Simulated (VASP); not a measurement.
# KAs2 (P4/mmm) in VASP: a series of runs

Runs on KAs2. Level: PBE. Tasks: single point, relaxation of cell and atoms.

Program: VASP 6.6.1. These are calculated values, not measurements. Logs are shortened: lines on timing, memory, paths and dates and some standing lists are left out, and cuts for length are marked.

## Step 1: The cell of the first run

Symmetry: P4/mmm, No. 123, tetragonal system. Conventional cell: a = 3.843 Å, b = 3.843 Å, c = 5.704 Å, α = 90.00°, β = 90.00°, γ = 90.00°. Within 4.5 Å of K (site symmetry 4/mmm) lie 8 As at 3.44 Å and 4 K at 3.84 Å. Within 3.6 Å of As (site symmetry mmm) lie 4 As at 2.72 Å and 4 K at 3.44 Å.

## Step 2: Single point, PBE

INCAR

```
SYSTEM = KAs2
ALGO = Normal
EDIFF = 1E-6
ENCUT = 520
GGA = PE
ISIF = 2
ISMEAR = 0
LASPH = .True.
LCHARG = .False.
LREAL = .False.
LWAVE = .False.
NBANDS = 16
NELM = 100
PREC = Accurate
SIGMA = 0.1
```

KPOINTS

```
k-points
0
Gamma
  4 4 4
  0 0 0
```

POSCAR

```
KAs2
1.0
    3.8428675878      0.0000000000      0.0000000000
    0.0000000000      3.8428675878      0.0000000000
    0.0000000000      0.0000000000      5.7039446961
K As
1 2
Direct
    0.0000000000      0.0000000000      0.5000000000
    0.0000000000      0.5000000000      0.0000000000
    0.5000000000      0.0000000000      0.0000000000
```

Potentials or basis: VASP PAW PBE potentials, release 64 (K_sv, As).

The run is started by

```console
$ cat potpaw_PBE.64/K_sv/POTCAR potpaw_PBE.64/As/POTCAR > POTCAR
$ mpirun -np 1 vasp_std > vasp.out
```

OUTCAR:

```text
SYSTEM = KAs2
   EDIFF = 1E-6
   ENCUT = 520
   GGA = PE
   ISIF = 2
   ISMEAR = 0
   LASPH = .True.
   LREAL = .False.
   NELM = 100
   PREC = Accurate

 ion  position               nearest neighbor table
   1  0.000  0.000  0.500-
   2  0.000  0.500  0.000-   3 2.72   3 2.72   3 2.72   3 2.72
   3  0.500  0.000  0.000-   2 2.72   2 2.72   2 2.72   2 2.72

  LATTYP: Found a simple tetragonal cell.
 ALAT       =     3.8428675878
 C/A-ratio  =     1.4842938420

  Lattice vectors:

 A1 = (   3.8428675878,   0.0000000000,   0.0000000000)
 A2 = (   0.0000000000,   3.8428675878,   0.0000000000)
 A3 = (   0.0000000000,   0.0000000000,   5.7039446961)

Analysis of symmetry for initial positions (statically):
=====================================================================
 Subroutine PRICEL returns:
 Original cell was already a primitive cell.

 Routine SETGRP: Setting up the symmetry group for a
 simple tetragonal supercell.

 Subroutine GETGRP returns: Found 16 space group operations
 (whereof 16 operations were pure point group operations)
 out of a pool of 16 trial point group operations.

The static configuration has the point symmetry D_4h.

Analysis of symmetry for dynamics (positions and initial velocities):
=====================================================================
 Subroutine PRICEL returns:
 Original cell was already a primitive cell.

 Routine SETGRP: Setting up the symmetry group for a
 simple tetragonal supercell.

 Subroutine GETGRP returns: Found 16 space group operations
 (whereof 16 operations were pure point group operations)
 out of a pool of 16 trial point group operations.

The dynamic configuration has the point symmetry D_4h.

 Subroutine INISYM returns: Found 16 space group operations
 (whereof 16 operations are pure point group operations),
 and found     1 'primitive' translations

----------------------------------------------------------------------------------------

                                     Primitive cell

  volume of cell :      84.2338

  direct lattice vectors                    reciprocal lattice vectors
     3.842867588  0.000000000  0.000000000     0.260222341  0.000000000  0.000000000
     0.000000000  3.842867588  0.000000000     0.000000000  0.260222341  0.000000000
     0.000000000  0.000000000  5.703944696     0.000000000  0.000000000  0.175317268

  length of vectors
     3.842867588  3.842867588  5.703944696     0.260222341  0.260222341  0.175317268

  position of ions in fractional coordinates (direct lattice)
     0.000000000  0.000000000  0.500000000
     0.000000000  0.500000000  0.000000000
     0.500000000  0.000000000  0.000000000

  ion indices of the primitive-cell ions
   primitive index   ion index
                 1           1
                 2           2
                 3           3

----------------------------------------------------------------------------------------

 KPOINTS: k-points

Automatic generation of k-mesh.
 Grid dimensions read from file:
 generate k-points for:    4    4    4

 Generating k-lattice:

  Cartesian coordinates                     Fractional coordinates (reciprocal lattice)
     0.065055585  0.000000000  0.000000000     0.250000000  0.000000000  0.000000000
     0.000000000  0.065055585  0.000000000     0.000000000  0.250000000  0.000000000
     0.000000000  0.000000000  0.043829317     0.000000000  0.000000000  0.250000000

  Length of vectors
     0.065055585  0.065055585  0.043829317

  Shift w.r.t. Gamma in fractional coordinates (k-lattice)
     0.000000000  0.000000000  0.000000000

 Subroutine IBZKPT returns following result:
 ===========================================

 Found     18 irreducible k-points:

 Following reciprocal coordinates:
            Coordinates               Weight
  0.000000  0.000000  0.000000      1.000000
  0.250000  0.000000  0.000000      4.000000
  0.500000  0.000000  0.000000      2.000000
  0.250000  0.250000  0.000000      4.000000
  0.500000  0.250000  0.000000      4.000000
  0.500000  0.500000  0.000000      1.000000
[... 10 lines left out ...]
  0.500000  0.250000  0.500000      4.000000
  0.500000  0.500000  0.500000      1.000000
   k-points           NKPTS =     18   k-points in BZ     NKDIM =     18   number of bands    NBANDS=     16
   number of dos      NEDOS =    301   number of ions     NIONS =      3
   total plane-waves  NPLWV =  37800
   dimension x,y,z NGX =    30 NGY =   30 NGZ =   42
   dimension x,y,z NGXF=    60 NGYF=   60 NGZF=   84
   ions per type =               1   2
   NGX,Y,Z   is equivalent  to a cutoff of  12.98, 12.98, 12.24 a.u.
   NGXF,Y,Z  is equivalent  to a cutoff of  25.96, 25.96, 24.48 a.u.
 SYSTEM =  KAs2
   PREC   = accura    normal or accurate (medium, high low for compatibility)
   ISTART =      0    job   : 0-new  1-cont  2-samecut
   ICHARG =      2    charge: 1-file 2-atom 10-const
   ISPIN  =      1    spin polarized calculation?
   LNONCOLLINEAR =      F non collinear calculations
   LSORBIT =      F    spin-orbit coupling
   LASPH  =      T    aspherical Exc in radial PAW
   ENCUT  =  520.0 eV  38.22 Ry    6.18 a.u.   7.15  7.15 10.61*2*pi/ulx,y,z
   NELM   =    100;   NELMIN=  2; NELMDL= -5     # of ELM steps
   EDIFF  = 0.1E-05   stopping-criterion for ELM
   LREAL  =      F    real-space projection
   EDIFFG = 0.1E-04   stopping-criterion for IOM
   NSW    =      0    number of steps for IOM
   IBRION =     -1    ionic relax: 0-MD 1-quasi-New 2-CG
   NFREE  =      0    steps in history (QN), initial steepest desc. (CG)
   ISIF   =      2    stress and relaxation
   ISYM   =      2    0-nonsym 1-usesym 2-fastsym
   POTIM  = 0.5000    time-step for ionic-motion
   TEBEG  =    0.0;   TEEND  =   0.0 temperature during run
   PSTRESS=    0.0 pullay stress
   NELECT =      19.0000    total number of electrons
   NUPDOWN=      -1.0000    fix difference up-down
   EMIN   =  10.00;   EMAX   =-10.00  energy-range for DOS
   EFERMI =   0.00;   METHOD = LEGACY
   ISMEAR =     0;   SIGMA  =   0.10  broadening in eV -4-tet -1-fermi 0-gaus
   EFERMI_NEDOS =   21; number of points for ismear=-14 and -15
   IALGO  =     38    algorithm
   IMIX   =      4    mixing-type and parameters
     AMIX     =   0.40;   BMIX     =  1.00
     AMIX_MAG =   1.60;   BMIX_MAG =  1.00
  volume/ion in A,a.u.               =      28.08       189.48
  Fermi-wavevector in a.u.,A,eV,Ry     =   0.996546  1.883199 13.511997  0.993104
  Thomas-Fermi vector in A             =   2.128642
   LORBIT       =      0    0 simple, 1 ext, 2 COOP (PROOUT), +10 PAW based schemes
   GGA     = PE    functional components
   LHFCALC =     F    Hartree Fock is set to
   AEXX    =    0.0000 exact exchange contribution
   IVDW    =     0    specifies the selected vdW correction
   LEPSILON=     F    determine dielectric tensor
   LRPA    =     F    only Hartree local field effects (RPA)
 non-spin polarized calculation
 Gauss-broadening in eV      SIGMA  =   0.10
  energy-cutoff  :      520.00
  volume of cell :       84.23
 maximum number of plane-waves:      2302
 NGX is ok and might be reduce to    30

 number of electron      19.0000005 magnetization

 Free energy of the ion-electron system (eV)
  ---------------------------------------------------
  ext. energy  EPLUGINS =         0.00000000
  ---------------------------------------------------
  free energy    TOTEN  =       -10.84128206 eV

  energy without entropy =      -10.82534603  energy(sigma->0) =      -10.83331404

 E-fermi :   2.7962     XC(G=0):  -8.4942

 val. band max:        2.7295735226   @ k =   0.5000   0.0000   0.5000
 cond. band min:       2.8239436335   @ k =   0.2500   0.2500   0.0000
 fundamental gap:      0.0943701109
 Fermi energy:         2.7962202405

 k-point     1 :       0.0000    0.0000    0.0000
  band No.  band energies     occupation
      1     -28.2989      2.00000
      2     -11.7650      2.00000
      3     -11.7518      2.00000
      4     -11.7518      2.00000
      5     -10.2213      2.00000
      6      -3.6220      2.00000
[... 8 lines left out ...]
     15       8.3718      0.00000
     16       8.5819      0.00000

 k-point     2 :       0.2500    0.0000    0.0000
  band No.  band energies     occupation
      1     -28.2898      2.00000
      2     -11.8909      2.00000
      3     -11.7421      2.00000
      4     -11.7408      2.00000
      5      -9.6328      2.00000
      6      -5.4537      2.00000
[... 8 lines left out ...]
     15       8.6013      0.00000
     16       8.9211      0.00000

 k-point     3 :       0.5000    0.0000    0.0000
  band No.  band energies     occupation
      1     -28.2806      2.00000
      2     -12.0198      2.00000
      3     -11.7297      2.00000
      4     -11.7191      2.00000
      5      -8.0015      2.00000
      6      -7.9047      2.00000
[... 8 lines left out ...]
     15       9.3321      0.00000
     16       9.3678      0.00000

 k-point     4 :       0.2500    0.2500    0.0000
  band No.  band energies     occupation
      1     -28.2808      2.00000
      2     -11.8816      2.00000
      3     -11.8657      2.00000
      4     -11.7207      2.00000
      5      -9.0746      2.00000
      6      -5.8513      2.00000
[... 8 lines left out ...]
     15       8.5810      0.00000
     16       9.3162      0.00000

 k-point     5 :       0.5000    0.2500    0.0000
  band No.  band energies     occupation
      1     -28.2718      2.00000
      2     -11.9992      2.00000
      3     -11.8568      2.00000
      4     -11.6990      2.00000
      5      -7.5708      2.00000
      6      -7.5129      2.00000
[... 8 lines left out ...]
     15       8.6211      0.00000
     16       8.8822      0.00000

 k-point     6 :       0.5000    0.5000    0.0000
  band No.  band energies     occupation
      1     -28.2629      2.00000
      2     -11.9787      2.00000
      3     -11.9787      2.00000
      4     -11.6787      2.00000
      5      -6.9731      2.00000
      6      -6.9731      2.00000
[... 8 lines left out ...]
     15       8.5986      0.00000
     16      10.3849      0.00000

 k-point     7 :       0.0000    0.0000    0.2500
  band No.  band energies     occupation
      1     -28.2988      2.00000
      2     -11.8612      2.00000
      3     -11.7511      2.00000
      4     -11.7511      2.00000
      5     -10.0644      2.00000
      6      -3.6100      2.00000
[... 8 lines left out ...]
     15       8.2729      0.00000
     16       9.0201      0.00000

 k-point     8 :       0.2500    0.0000    0.2500
  band No.  band energies     occupation
      1     -28.2897      2.00000
      2     -11.8869      2.00000
      3     -11.7991      2.00000
      4     -11.7401      2.00000
      5      -9.5343      2.00000
      6      -5.4555      2.00000
[... 8 lines left out ...]
     15       8.4973      0.00000
     16       9.3098      0.00000

 k-point     9 :       0.5000    0.0000    0.2500
  band No.  band energies     occupation
      1     -28.2805      2.00000
      2     -12.0116      2.00000
      3     -11.7485      2.00000
      4     -11.7292      2.00000
      5      -7.9343      2.00000
      6      -7.9201      2.00000
[... 8 lines left out ...]
     15       9.0614      0.00000
     16       9.4546      0.00000
[... 58 lines left out ...]
 k-point    13 :       0.0000    0.0000    0.5000
  band No.  band energies     occupation
      1     -28.2986      2.00000
      2     -11.9441      2.00000
      3     -11.7503      2.00000
      4     -11.7503      2.00000
      5      -9.9185      2.00000
      6      -3.5979      2.00000
[... 8 lines left out ...]
     15       8.2610      0.00000
     16       8.7346      0.00000

 k-point    14 :       0.2500    0.0000    0.5000
  band No.  band energies     occupation
      1     -28.2895      2.00000
      2     -11.8790      2.00000
      3     -11.8559      2.00000
      4     -11.7395      2.00000
      5      -9.4390      2.00000
      6      -5.4561      2.00000
[... 8 lines left out ...]
     15       8.6652      0.00000
     16       9.2575      0.00000

 k-point    15 :       0.5000    0.0000    0.5000
  band No.  band energies     occupation
      1     -28.2804      2.00000
      2     -12.0033      2.00000
      3     -11.7770      2.00000
      4     -11.7286      2.00000
      5      -7.9638      2.00000
      6      -7.8379      2.00000
[... 8 lines left out ...]
     15       8.0840      0.00000
     16       8.8328      0.00000

 k-point    16 :       0.2500    0.2500    0.5000
  band No.  band energies     occupation
      1     -28.2805      2.00000
      2     -11.8690      2.00000
      3     -11.8600      2.00000
      4     -11.7947      2.00000
      5      -8.9544      2.00000
      6      -5.8834      2.00000
[... 8 lines left out ...]
     15       8.8141      0.00000
     16       8.8324      0.00000

 k-point    17 :       0.5000    0.2500    0.5000
  band No.  band energies     occupation
      1     -28.2715      2.00000
      2     -11.9856      2.00000
      3     -11.8500      2.00000
      4     -11.7377      2.00000
      5      -7.5686      2.00000
      6      -7.4966      2.00000
[... 8 lines left out ...]
     15       7.8419      0.00000
     16       8.8623      0.00000

 k-point    18 :       0.5000    0.5000    0.5000
  band No.  band energies     occupation
      1     -28.2627      2.00000
      2     -11.9676      2.00000
      3     -11.9676      2.00000
      4     -11.6990      2.00000
      5      -7.0287      2.00000
      6      -7.0287      2.00000
[... 8 lines left out ...]
     15      10.5659      0.00000
     16      10.6689      0.00000

------------------------ aborting loop because EDIFF is reached ----------------------------------------

  FORCE on cell =-STRESS in cart. coord.  units (eV):
  Direction    XX          YY          ZZ          XY          YZ          ZX
  --------------------------------------------------------------------------------------
  -------------------------------------------------------------------------------------
  Total        0.0067517      0.0067517      0.0547662      0.0000000     -0.0000000      0.0000000
  in kB        0.1284209      0.1284209      1.0416874      0.0000000     -0.0000000      0.0000000
  external PRESSURE =       0.4328431 kB  Pullay stress =       0.0000000 kB

 VOLUME and BASIS-vectors are now :
 -----------------------------------------------------------------------------
  energy-cutoff  :      520.00
  volume of cell :       84.23
      direct lattice vectors                 reciprocal lattice vectors
     3.842867588  0.000000000  0.000000000     0.260222341  0.000000000  0.000000000
     0.000000000  3.842867588  0.000000000     0.000000000  0.260222341  0.000000000
     0.000000000  0.000000000  5.703944696     0.000000000  0.000000000  0.175317268

 POSITION                                       TOTAL-FORCE (eV/Angst)
 -----------------------------------------------------------------------------------
      0.00000      0.00000      2.85197         0.000000      0.000000      0.000000
      0.00000      1.92143      0.00000         0.000000      0.000000      0.000000
      1.92143      0.00000      0.00000         0.000000      0.000000      0.000000
 -----------------------------------------------------------------------------------
    total drift:                                0.000000      0.000000      0.000000

  FREE ENERGIE OF THE ION-ELECTRON SYSTEM (eV)
  ---------------------------------------------------
  free  energy   TOTEN  =       -10.8412820600 eV

  energy  without entropy=      -10.8253460261  energy(sigma->0) =      -10.83331404
```

Run time: 12 s. Hardware: 1 thread of Intel Xeon 6975P-C (Granite Rapids), shared host; peak memory 0.19 GiB.

Results:

```
Free energy            : -10.8413 eV
Pressure               : 0.0 GPa
Band gap on the k mesh : zero (an odd number of electrons rules out a gap without spin polarisation)
```

Stress tensor (GPa, compression positive):
```
0.01 0.00 0.00
0.00 0.01 0.00
0.00 0.00 0.10
```

Caveat: the k points lie up to 0.41 Å⁻¹ apart, too coarse for converged energies and pressures of a metal; an odd number of electrons without spin polarisation forces a metal; a magnetic or distorted state may lie lower.

## Step 3: Relaxation of cell and atoms, PBE

This run uses another cell than the first one, of 21.06 Å³/atom.

INCAR

```
ALGO = Normal ; EDIFF = 1E-7
EDIFFG = -0.04 ; ENCUT = 600
GGA = PE ; IBRION = 2
ISIF = 3 ; ISMEAR = 0
LASPH = True ; LCHARG = False
LREAL = False ; LWAVE = False
NELM = 100 ; NSW = 90
PREC = Accurate ; SIGMA = 0.1
```

KPOINTS

```
k-points
0
Gamma
  4 4 4
```

POSCAR

```
KAs2
1.0
    3.7707963200      0.0000000000      0.0000000000
    0.0000000000      3.7707963200      0.0000000000
    0.0000000000      0.0000000000      4.4437235600
K As
1 2
Direct
    0.0000000000      0.0000000000      0.5000000000
    0.0000000000      0.5000000000      0.0000000000
    0.5000000000      0.0000000000      0.0000000000
```

Potentials or basis: VASP PAW PBE potentials, release 64 (K_sv, As).

The run is started by

```console
$ cat potpaw_PBE.64/K_sv/POTCAR potpaw_PBE.64/As/POTCAR > POTCAR
$ mpirun -np 1 vasp_std > vasp.out
```

It took 49 s on 1 thread of Intel Xeon 6975P-C (Granite Rapids), shared host; peak memory 0.18 GiB.

Results (log left out):

- Free energy: -10.8394 eV
- Relaxed volume: 28.16 Å³/atom
- Relaxed cell: a = 3.843 Å, b = 3.843 Å, c = 5.722 Å, α = 90.00°, β = 90.00°, γ = 90.00°
- Space group after relaxing (to 0.1 Å): P4/mmm (No. 123)
- Energy gained by relaxing: 520.5 meV/atom
- Ionic steps: 7
- Pressure after relaxing: 0.0 GPa
- Band gap on the k mesh: zero (an odd number of electrons rules out a gap without spin polarisation)

Stress tensor (GPa, compression positive):
```
 0.02  0.00  0.00
 0.00  0.02  0.00
 0.00  0.00 -0.14
```

The path:
```
step  energy change (eV)  largest force (eV/Å)  pressure (GPa)  volume (Å³)
   1              0.0000                0.0000           17.98        63.18
   2             -1.3619                0.0000           -1.87        86.91
   3             -1.3603                0.0000           -2.40        88.59
   4             -1.5521                0.0000           -0.89        85.89
   5             -1.5606                0.0000           -0.36        85.23
   6             -1.5606                0.0000           -0.30        85.16
   7             -1.5616                0.0000           -0.03        84.48
```

Final structure:
```cif
data_structure
_symmetry_space_group_name_H-M 'P 1'
_symmetry_Int_Tables_number 1
_cell_length_a 3.8425
_cell_length_b 3.8425
_cell_length_c 5.7219
_cell_angle_alpha 90.000
_cell_angle_beta 90.000
_cell_angle_gamma 90.000
_cell_volume 84.48
loop_
_atom_site_label
_atom_site_type_symbol
_atom_site_fract_x
_atom_site_fract_y
_atom_site_fract_z
_atom_site_occupancy
K1 K 0.00000 0.00000 0.50000 1
As1 As 0.00000 0.50000 0.00000 1
As2 As 0.50000 0.00000 0.00000 1
```

Levels at points of the mesh, in eV from the Fermi level:
```csv
k point,band 7,band 8,band 9,band 10,band 11,band 12
"(0.00, 0.00, 0.00)",-3.35,-2.69,-2.69,0.46,1.97,3.76
"(0.50, 0.00, 0.00)",-1.82,-1.23,-0.16,-0.11,0.47,0.72
"(0.50, 0.50, 0.00)",-5.44,-5.25,-1.07,-1.07,3.15,4.54
"(0.00, 0.00, 0.50)",-4.17,-2.74,-2.74,1.27,2.53,4.14
"(0.50, 0.00, 0.50)",-1.98,-1.72,-0.27,-0.07,0.67,0.76
"(0.50, 0.50, 0.50)",-5.23,-5.21,-0.82,-0.82,1.88,3.46
```

Caveat: the k points lie up to 0.41 Å⁻¹ apart in the final cell, too coarse for converged energies and pressures of a metal; the volume moved by over 15 % at a fixed basis, so the end points are rough; an odd number of electrons without spin polarisation forces a metal; a magnetic or distorted state may lie lower.

(Continued in part 2 of 2.)

The gap in the log of VASP goes by the Fermi energy; the results here count the filled bands.